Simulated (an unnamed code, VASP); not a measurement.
One calculation of Tl, two programs

The input INCAR:

```
PREC = Accurate
ENCUT = 520
EDIFF = 1E-6
ISMEAR = 0
SIGMA = 0.15
LREAL = False
LASPH = True
NELM = 80
ALGO = Normal
ISIF = 2
LWAVE = False
LCHARG = False
GGA = PE
IVDW = 12
NBANDS = 12
```

Contents of KPOINTS:

```
regular mesh
0
Gamma
  18 18 18
```

The input POSCAR:

```
Tl
1.0
    0.0000000000      2.4663412330      2.4663412330
    2.4663412330      0.0000000000      2.4663412330
    2.4663412330      2.4663412330      0.0000000000
Tl
1
Direct
    0.0000000000      0.0000000000      0.0000000000
```

Input for the unnamed code:

```yaml
crystal:
  lattice:
    - [0.0, 2.466341233, 2.466341233]
    - [2.466341233, 0.0, 2.466341233]
    - [2.466341233, 2.466341233, 0.0]
  atoms:
    - { symbol: Tl, position: [0.0, 0.0, 0.0] }
basis:
  ecutwfc: 420
kpoints:
  mp_grid: { grid: [18, 18, 18] }
hamiltonian:
  xc: pbe
  dispersion: d3bj
scf:
  occupations: { method: gaussian, width: 0.15 }
output:
  forces: true
  stress: true
  eigenvalues: true
```

Alike in both runs: task single point; functional PBE; dispersion D3(BJ); k mesh 18 × 18 × 18; occupations gaussian, width 0.15 eV; no spin polarisation.

|  | VASP | unnamed code |
| --- | --- | --- |
| version | VASP 6.6.1 | unnamed code |
| potentials or method | VASP PAW PBE potentials, release 64 (Tl_d) | scalar-relativistic, plane waves, PAW |
| plane-wave cutoff (eV) | 520 | 420 |
| valence electrons in the cell | 13 | 13 |

VASP gave:

- gap on the k mesh at the Fermi level (eV): none
- pressure (GPa): -0.8

Q: Estimate the unnamed code's values.

A: gap on the k mesh at the Fermi level (eV): none; pressure (GPa): -0.7.

A gap of «none» marks a metal or a gap that the smearing closes.

Neither program's run includes spin-orbit coupling.
